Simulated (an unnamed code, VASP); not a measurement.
## Two plane-wave programs on YGaC6N6

```
Y Ga C N
1.0
     0.00000    5.66878    5.66878
     5.66878    0.00000    5.66878
     5.66878    5.66878    0.00000
Y Ga C N
1 1 6 6
Direct
  0.50000 0.50000 0.50000
  0.00000 0.00000 0.00000
  0.81133 0.18867 0.18867
  0.18867 0.81133 0.18867
  0.18867 0.18867 0.81133
  0.18867 0.81133 0.81133
  0.81133 0.18867 0.81133
  0.81133 0.81133 0.18867
  0.70849 0.29151 0.29151
  0.29151 0.70849 0.29151
  0.29151 0.29151 0.70849
  0.29151 0.70849 0.70849
  0.70849 0.29151 0.70849
  0.70849 0.70849 0.29151
```

Alike in both runs: task relaxation of cell and atoms; functional PBE; k mesh 4 × 4 × 4; occupations gaussian, width 0.02 eV; no spin polarisation.

|  | VASP | unnamed code |
| --- | --- | --- |
| version | VASP 6.6.1 | unnamed code |
| potentials or method | VASP PAW PBE potentials, release 64 (Y_sv, Ga_d, C, N) | scalar-relativistic, plane waves, PAW |
| plane-wave cutoff (eV) | 600 | 420 |
| valence electrons in the cell | 78 | 78 |

The unnamed code gave:

| Quantity | Value |
| --- | --- |
| gap on the k mesh at the Fermi level, each at its own relaxed structure (eV) | 4.26 |
| relaxed volume (Å³/atom) | 26.15 |
| relaxed length of the cell vector where the two differ most in proportion (Å) | 8.030 |

**Question.** Estimate VASP's values.

**Answer.** gap on the k mesh at the Fermi level, each at its own relaxed structure (eV): 4.23; relaxed volume (Å³/atom): 26.10; relaxed length of the cell vector where the two differ most in proportion (Å): 8.025.

The unnamed code's warnings: xc potential rough in thin density.

Noted on VASP's run: the standard files for N, O and F lose accuracy on very short bonds.

Run times:

|  | VASP | unnamed code |
| --- | --- | --- |
| wall time | not given | 41 s |
| run on | 1 core | 1 thread |
| processor | Intel Xeon 8259CL | Arm Neoverse V2 |
| launch command | `mpirun -np 1 vasp_std > vasp.out` | `dft run input.yaml --threads 1 --pin off --max-ram 2560MiB --backend cpu --events-out ev --progress --plain --runs-dir out` |

Each run was timed once on a shared host, so it is rough. The unnamed code's time covers its whole relaxation, of 4 steps. The unnamed code was a development build. These times show the scale of the cost.
